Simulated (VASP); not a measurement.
# TaS2 (v_f.a) in VASP: single point with PBEsol+D3(BJ)

Aim: the single point of TaS2 (v_f.a) with PBEsol+D3(BJ).

Program: VASP 6.6.1. These are calculated values, not measurements. Logs are shortened: lines on timing, memory, paths and dates and some standing lists are left out, and cuts for length are marked.

## 1. The cell of the first run

The cell holds a slab with vacuum, 3 atoms: a = 3.228 Å, b = 3.228 Å, c = 24.520 Å, α = 90.00°, β = 90.00°, γ = 120.00°.

## 2. Single point, PBEsol+D3(BJ)

File INCAR:

```
  PREC = Accurate
  ENCUT = 400
  EDIFF = 1E-6
  ISMEAR = 0
  SIGMA = 0.04
  LREAL = F
  LASPH = T
  NELM = 120
  ALGO = Normal
  ISIF = 2
  LWAVE = F
  LCHARG = F
  LDIPOL = T
  IDIPOL = 3
  DIPOL = 0.5 0.5 0.379
  GGA = PS
  IVDW = 12
  NBANDS = 18
  GGA_COMPAT = F
  NELMDL = -8
```

File KPOINTS:

```
Automatic mesh
0
Gamma
  12 12 1
```

File POSCAR:

```
TaS2
1.0
    3.2276466876      0.0000000000      0.0000000000
   -1.6138233438      2.7952240259      0.0000000000
    0.0000000000      0.0000000000     24.5200000000
S Ta
2 1
Direct
    0.6666666667      0.3333333333      0.3146506246
    0.6666666667      0.3333333333      0.4432083290
    0.3333333333      0.6666666667      0.3792546990
```

Potentials or basis: VASP PAW PBE potentials, release 64 (S, Ta_pv).

The run is started by

```
$ cat potpaw_PBE.64/S/POTCAR potpaw_PBE.64/Ta_pv/POTCAR > POTCAR
$ mpirun -np 1 vasp_std > vasp.out
```

OUTCAR:

```text
PREC = Accurate
   ENCUT = 400
   EDIFF = 1E-6
   ISMEAR = 0
   LREAL = F
   LASPH = T
   NELM = 120
   ISIF = 2
   GGA = PS
   IVDW = 12
   NELMDL = -8
 IVDW          = 12

 ion  position               nearest neighbor table
   1  0.667  0.333  0.315-   3 2.45   3 2.45   3 2.45
   2  0.667  0.333  0.443-   3 2.44   3 2.44   3 2.44
   3  0.333  0.667  0.379-   2 2.44   2 2.44   2 2.44   1 2.45   1 2.45   1 2.45

  LATTYP: Found a hexagonal cell.
 ALAT       =     3.2276466876
 C/A-ratio  =     7.5968661918

  Lattice vectors:

 A1 = (   3.2276466876,   0.0000000000,   0.0000000000)
 A2 = (  -1.6138233438,   2.7952240259,   0.0000000000)
 A3 = (   0.0000000000,   0.0000000000,  24.5200000000)

Analysis of symmetry for initial positions (statically):
=====================================================================
 Subroutine PRICEL returns:
 Original cell was already a primitive cell.

 Routine SETGRP: Setting up the symmetry group for a
 hexagonal supercell.

 Subroutine GETGRP returns: Found  6 space group operations
 (whereof  6 operations were pure point group operations)
 out of a pool of 24 trial point group operations.

The static configuration has the point symmetry C_3v.

Analysis of symmetry for dynamics (positions and initial velocities):
=====================================================================
 Subroutine PRICEL returns:
 Original cell was already a primitive cell.

 Routine SETGRP: Setting up the symmetry group for a
 hexagonal supercell.

 Subroutine GETGRP returns: Found  6 space group operations
 (whereof  6 operations were pure point group operations)
 out of a pool of 24 trial point group operations.

The dynamic configuration has the point symmetry C_3v.

 Subroutine INISYM returns: Found  6 space group operations
 (whereof  6 operations are pure point group operations),
 and found     1 'primitive' translations

----------------------------------------------------------------------------------------

                                     Primitive cell

  volume of cell :     221.2193

  direct lattice vectors                    reciprocal lattice vectors
     3.227646688  0.000000000  0.000000000     0.309823254  0.178876539  0.000000000
    -1.613823344  2.795224026  0.000000000     0.000000000  0.357753078  0.000000000
     0.000000000  0.000000000 24.520000000     0.000000000  0.000000000  0.040783034

  length of vectors
     3.227646688  3.227646688 24.520000000     0.357753078  0.357753078  0.040783034

  position of ions in fractional coordinates (direct lattice)
     0.666666667  0.333333333  0.314650625
     0.666666667  0.333333333  0.443208329
     0.333333333  0.666666667  0.379254699

  ion indices of the primitive-cell ions
   primitive index   ion index
                 1           1
                 2           2
                 3           3

----------------------------------------------------------------------------------------

 KPOINTS: Automatic mesh

Automatic generation of k-mesh.
 Grid dimensions read from file:
 generate k-points for:   12   12    1

 Generating k-lattice:

  Cartesian coordinates                     Fractional coordinates (reciprocal lattice)
     0.025818605  0.014906378  0.000000000     0.083333333  0.000000000  0.000000000
     0.000000000  0.029812757  0.000000000     0.000000000  0.083333333  0.000000000
     0.000000000  0.000000000  0.040783034     0.000000000  0.000000000  1.000000000

  Length of vectors
     0.029812757  0.029812757  0.040783034

  Shift w.r.t. Gamma in fractional coordinates (k-lattice)
     0.000000000  0.000000000  0.000000000

 Subroutine IBZKPT returns following result:
 ===========================================

 Found     19 irreducible k-points:

 Following reciprocal coordinates:
            Coordinates               Weight
  0.000000  0.000000  0.000000      1.000000
  0.083333 -0.000000  0.000000      6.000000
  0.166667  0.000000  0.000000      6.000000
  0.250000 -0.000000  0.000000      6.000000
  0.333333  0.000000  0.000000      6.000000
  0.416667 -0.000000  0.000000      6.000000
[... 11 lines left out ...]
  0.333333  0.250000  0.000000     12.000000
  0.333333  0.333333  0.000000      2.000000
   k-points           NKPTS =     19   k-points in BZ     NKDIM =     19   number of bands    NBANDS=     18
   number of dos      NEDOS =    301   number of ions     NIONS =      3
   total plane-waves  NPLWV =  92160
   dimension x,y,z NGX =    24 NGY =   24 NGZ =  160
   dimension x,y,z NGXF=    48 NGYF=   48 NGZF=  320
   ions per type =               2   1
   NGX,Y,Z   is equivalent  to a cutoff of  12.36, 12.36, 10.85 a.u.
   NGXF,Y,Z  is equivalent  to a cutoff of  24.72, 24.72, 21.70 a.u.
 SYSTEM =  unknown system
   PREC   = accura    normal or accurate (medium, high low for compatibility)
   ISTART =      0    job   : 0-new  1-cont  2-samecut
   ICHARG =      2    charge: 1-file 2-atom 10-const
   ISPIN  =      1    spin polarized calculation?
   LNONCOLLINEAR =      F non collinear calculations
   LSORBIT =      F    spin-orbit coupling
   LASPH  =      T    aspherical Exc in radial PAW
   ENCUT  =  400.0 eV  29.40 Ry    5.42 a.u.   5.26  5.26 39.99*2*pi/ulx,y,z
   NELM   =    120;   NELMIN=  2; NELMDL= -8     # of ELM steps
   EDIFF  = 0.1E-05   stopping-criterion for ELM
   LREAL  =      F    real-space projection
   EDIFFG = 0.1E-04   stopping-criterion for IOM
   NSW    =      0    number of steps for IOM
   IBRION =     -1    ionic relax: 0-MD 1-quasi-New 2-CG
   NFREE  =      0    steps in history (QN), initial steepest desc. (CG)
   ISIF   =      2    stress and relaxation
   ISYM   =      2    0-nonsym 1-usesym 2-fastsym
   POTIM  = 0.5000    time-step for ionic-motion
   TEBEG  =    0.0;   TEEND  =   0.0 temperature during run
   PSTRESS=    0.0 pullay stress
   NELECT =      23.0000    total number of electrons
   NUPDOWN=      -1.0000    fix difference up-down
   EMIN   =  10.00;   EMAX   =-10.00  energy-range for DOS
   EFERMI =   0.00;   METHOD = LEGACY
   ISMEAR =     0;   SIGMA  =   0.04  broadening in eV -4-tet -1-fermi 0-gaus
   EFERMI_NEDOS =   21; number of points for ismear=-14 and -15
   IALGO  =     38    algorithm
   IMIX   =      4    mixing-type and parameters
     AMIX     =   0.40;   BMIX     =  1.00
     AMIX_MAG =   1.60;   BMIX_MAG =  1.00
  volume/ion in A,a.u.               =      73.74       497.62
  Fermi-wavevector in a.u.,A,eV,Ry     =   0.769797  1.454706  8.062649  0.592588
  Thomas-Fermi vector in A             =   1.870864
   LORBIT       =      0    0 simple, 1 ext, 2 COOP (PROOUT), +10 PAW based schemes
   GGA     = PS    functional components
   LHFCALC =     F    Hartree Fock is set to
   AEXX    =    0.0000 exact exchange contribution
   IVDW    =    12    specifies the selected vdW correction
   LEPSILON=     F    determine dielectric tensor
   LRPA    =     F    only Hartree local field effects (RPA)
 non-spin polarized calculation
 Gauss-broadening in eV      SIGMA  =   0.04
  energy-cutoff  :      400.00
  volume of cell :      221.22
 maximum number of plane-waves:      4042
 NGX is ok and might be reduce to    24
   NGX = 11   NGY = 11   NGZ = 79

 dipolmoment           0.000000      0.000000      0.000182 electrons x Angstroem

 number of electron      23.0000003 magnetization

 dipolmoment           0.000000      0.000000     -0.001923 electrons x Angstroem

 Free energy of the ion-electron system (eV)
  ---------------------------------------------------
  ext. energy  EPLUGINS =         0.00000000
  ---------------------------------------------------
  free energy    TOTEN  =       -24.54833825 eV

  energy without entropy =      -24.54629140  energy(sigma->0) =      -24.54731483

 E-fermi :  -3.2076     XC(G=0):  -3.0973

 val. band max:       -3.2362843800   @ k =   0.1667   0.1667   0.0000
 cond. band min:      -3.0687931263   @ k =   0.3333   0.1667   0.0000
 fundamental gap:      0.1674912537
 Fermi energy:        -3.2076362862

 k-point     1 :       0.0000    0.0000    0.0000
  band No.  band energies     occupation
      1     -37.4215      2.00000
      2     -37.2256      2.00000
      3     -37.2256      2.00000
      4     -17.4148      2.00000
      5     -15.7788      2.00000
      6      -9.0368      2.00000
[... 10 lines left out ...]
     17       1.9595      0.00000
     18       2.4875      0.00000

 k-point     2 :       0.0833   -0.0000    0.0000
  band No.  band energies     occupation
      1     -37.4158      2.00000
      2     -37.2550      2.00000
      3     -37.2322      2.00000
      4     -17.3015      2.00000
      5     -15.7430      2.00000
      6      -8.9005      2.00000
[... 10 lines left out ...]
     17       2.3631      0.00000
     18       2.6266      0.00000

 k-point     3 :       0.1667    0.0000    0.0000
  band No.  band energies     occupation
      1     -37.4005      2.00000
      2     -37.3345      2.00000
      3     -37.2503      2.00000
      4     -16.9804      2.00000
      5     -15.6416      2.00000
      6      -8.5317      2.00000
[... 10 lines left out ...]
     17       2.9174      0.00000
     18       3.0214      0.00000

 k-point     4 :       0.2500   -0.0000    0.0000
  band No.  band energies     occupation
      1     -37.4412      2.00000
      2     -37.3794      2.00000
      3     -37.2749      2.00000
      4     -16.5080      2.00000
      5     -15.4931      2.00000
      6      -8.1473      2.00000
[... 270 lines left out ...]
      4     -15.3913      2.00000
      5     -15.1241      2.00000
      6      -8.3537      2.00000
[... 10 lines left out ...]
     17       4.2001      0.00000
     18       5.1634      0.00000

 k-point    18 :       0.3333    0.2500    0.0000
  band No.  band energies     occupation
      1     -37.5759      2.00000
      2     -37.4469      2.00000
      3     -37.3292      2.00000
      4     -15.1558      2.00000
      5     -15.0358      2.00000
      6      -8.3235      2.00000
[... 10 lines left out ...]
     17       3.7309      0.00000
     18       5.0353      0.00000

 k-point    19 :       0.3333    0.3333    0.0000
  band No.  band energies     occupation
      1     -37.5438      2.00000
      2     -37.4967      2.00000
      3     -37.3264      2.00000
      4     -15.0740      2.00000
      5     -14.9941      2.00000
      6      -8.3837      2.00000
[... 10 lines left out ...]
     17       3.9949      0.00000
     18       4.4591      0.00000

------------------------ aborting loop because EDIFF is reached ----------------------------------------

 vacuum level on the upper side and lower side of the slab       (xc-potential included)        -0.027         0.011

 Edisp (eV)   -0.73678

 E8    (eV) :    -0.5016

  FORCE on cell =-STRESS in cart. coord.  units (eV):
  Direction    XX          YY          ZZ          XY          YZ          ZX
  --------------------------------------------------------------------------------------
  -------------------------------------------------------------------------------------
  Total       1.50559     1.50559     0.13072     0.00000     0.00000    -0.00000
  in kB      10.90422    10.90422     0.94677     0.00000     0.00000    -0.00000
  external pressure =        7.59 kB  Pullay stress =        0.00 kB

 VOLUME and BASIS-vectors are now :
 -----------------------------------------------------------------------------
  energy-cutoff  :      400.00
  volume of cell :      221.22
      direct lattice vectors                 reciprocal lattice vectors
     3.227646688  0.000000000  0.000000000     0.309823254  0.178876539  0.000000000
    -1.613823344  2.795224026  0.000000000     0.000000000  0.357753078  0.000000000
     0.000000000  0.000000000 24.520000000     0.000000000  0.000000000  0.040783034

 POSITION                                       TOTAL-FORCE (eV/Angst)
 -----------------------------------------------------------------------------------
      1.61382      0.93174      7.71523         0.000000      0.000000      0.053180
      1.61382      0.93174     10.86747        -0.000000     -0.000000      0.154239
     -0.00000      1.86348      9.29933         0.000000     -0.000000     -0.207419
 -----------------------------------------------------------------------------------
    total drift:                               -0.000000      0.000000     -0.000004

  FREE ENERGIE OF THE ION-ELECTRON SYSTEM (eV)
  ---------------------------------------------------
  free  energy   TOTEN  =       -25.2851223067 eV

  energy  without entropy=      -25.2830754526  energy(sigma->0) =      -25.28409888

 vacuum level on the upper side and lower side of the slab         2.665         2.714
```

It took 2.8 min on 1 thread of AMD EPYC 7R13, shared host; peak memory 0.26 GiB.

What came out:

| Quantity | Value |
| --- | --- |
| Free energy | -25.2851 eV |
| Largest force | 0.207 eV/Å |
| Dispersion energy per atom | -0.246 eV |

Forces on the atoms (eV/Å):
```
S    0.000  0.000  0.053
S    0.000  0.000  0.154
Ta   0.000  0.000 -0.207
```

Levels at points of the mesh, in eV from the Fermi level:
| k point | band 7 | band 8 | band 9 | band 10 | band 11 | band 12 | band 13 | band 14 | band 15 | band 16 |
| --- | --- | --- | --- | --- | --- | --- | --- | --- | --- | --- |
| (0.00, 0.00, 0.00) | -2.19 | -2.19 | -1.70 | -0.98 | -0.98 | 0.87 | 3.62 | 3.62 | 3.67 | 3.67 |
| (0.50, 0.00, 0.00) | -4.60 | -3.87 | -2.79 | -1.66 | -0.91 | -0.26 | 4.20 | 4.48 | 4.67 | 5.66 |

Caveat: the PAW data sets were made with another functional, which shifts forces and pressure a little; spin-orbit coupling is left out, which moves the levels of the heavy elements.
